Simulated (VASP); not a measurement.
Wanted: the native input for a VASP 6.6.1 run.

```yaml
Task: G0W0 quasiparticle levels
Functional: PBE
Potentials_or_basis: VASP PAW PBE potentials, release 64 (Zn_GW, Se_GW)
Cutoff: 500 eV
k_mesh: 4 × 4 × 4
Occupations: gaussian, width 0.01 eV
Spin: no spin polarisation
Dipole_correction: no
GW_scheme: G0W0
GW_iterations: 1
Cutoff_of_the_response_function: 150
Frequency_points: 96
Empty_bands: 191
Further_INCAR_settings: ALGO = EVGW0; EDIFF = 1e-08; NBANDS = 200
```

Crystal: ZnSe.

```xyz
2
Lattice="0.0000 2.8749 2.7824 2.8749 0.0000 2.7824 2.8749 2.8749 0.0000" Properties=species:S:1:pos:R:3 pbc="T T T"
Zn    0.0000    0.0000    0.0000
Se    1.4375    1.4375    1.3912
```

The input as run:

POSCAR

```
ZnSe
1.0
    0.0000000000      2.8749069951      2.7824172340
    2.8749069951      0.0000000000      2.7824172340
    2.8749069951      2.8749069951      0.0000000000
Zn Se
1 1
Direct
    0.0000000000      0.0000000000      0.0000000000
    0.2500000000      0.2500000000      0.2500000000
```

INCAR.step1

```
SYSTEM = ZnSe
ALGO     = Normal         ! electronic algorithm
EDIFF    = 1E-8           ! SCF threshold, eV
ENCUT    = 500            ! plane-wave cutoff, eV
GGA      = PE             ! functional
ISMEAR   = 0              ! smearing method
LASPH    = .True.         ! aspherical terms in the spheres
LCHARG   = .False.        ! write CHGCAR
LREAL    = .False.        ! projectors in reciprocal space
LWAVE    = .True.         ! write WAVECAR
NELM     = 100            ! most SCF steps
PREC     = Accurate       ! precision mode
SIGMA    = 0.01           ! smearing width, eV
```

INCAR.step2

```
SYSTEM = ZnSe
ALGO     = Exact          ! electronic algorithm
EDIFF    = 1E-8           ! SCF threshold, eV
ENCUT    = 500            ! plane-wave cutoff, eV
GGA      = PE             ! functional
ISMEAR   = 0              ! smearing method
ISTART   = 1            
LASPH    = .True.         ! aspherical terms in the spheres
LCHARG   = .False.        ! write CHGCAR
LOPTICS  = .True.         ! frequency-dependent dielectric function
LREAL    = .False.        ! projectors in reciprocal space
LWAVE    = .True.         ! write WAVECAR
NBANDS   = 200            ! bands
NELM     = 1              ! most SCF steps
PREC     = Accurate       ! precision mode
SIGMA    = 0.01           ! smearing width, eV
```

INCAR.step3

```
SYSTEM = ZnSe
ALGO     = EVGW0          ! electronic algorithm
EDIFF    = 1E-8           ! SCF threshold, eV
ENCUT    = 500            ! plane-wave cutoff, eV
ENCUTGW  = 150.0          ! cutoff of the response function
GGA      = PE             ! functional
ISMEAR   = 0              ! smearing method
ISTART   = 1            
LASPH    = .True.         ! aspherical terms in the spheres
LCHARG   = .False.        ! write CHGCAR
LREAL    = .False.        ! projectors in reciprocal space
LWAVE    = .False.        ! write WAVECAR
NBANDS   = 200            ! bands
NBANDSGW = 17           
NELMGW   = 1            
NOMEGA   = 96             ! frequency points
OMEGAMAX = 30           
PREC     = Accurate       ! precision mode
PRECFOCK = Fast         
SIGMA    = 0.01           ! smearing width, eV
```

KPOINTS

```
k-points
0
Gamma
  4 4 4
  0 0 0
```

Potentials or basis: VASP PAW PBE potentials, release 64 (Zn_GW, Se_GW).

Command:

```console
$ cat potpaw_PBE.64/Zn_GW/POTCAR potpaw_PBE.64/Se_GW/POTCAR > POTCAR
$ cp INCAR.step1 INCAR
$ mpirun -np 1 vasp_std > vasp.out
$ cp INCAR.step2 INCAR
$ mpirun -np 1 vasp_std > vasp.out
$ cp INCAR.step3 INCAR
$ mpirun -np 1 vasp_std > vasp.out
```

Results of the run:

* Quasiparticle gap: 2.27 eV
* Least direct quasiparticle gap: 2.27 eV
* Band gap of the starting levels on the mesh: 1.14 eV
* Least direct gap of the starting levels on the mesh: 1.14 eV

Caveat: the k points lie up to 0.48 Å⁻¹ apart; bands, screening cutoff and mesh are small and nothing is extrapolated, so the quasiparticle values aren't converged.

Wall time 18 min on 1 thread of Intel Xeon 8259CL, on a shared host, peak memory 0.56 GiB.
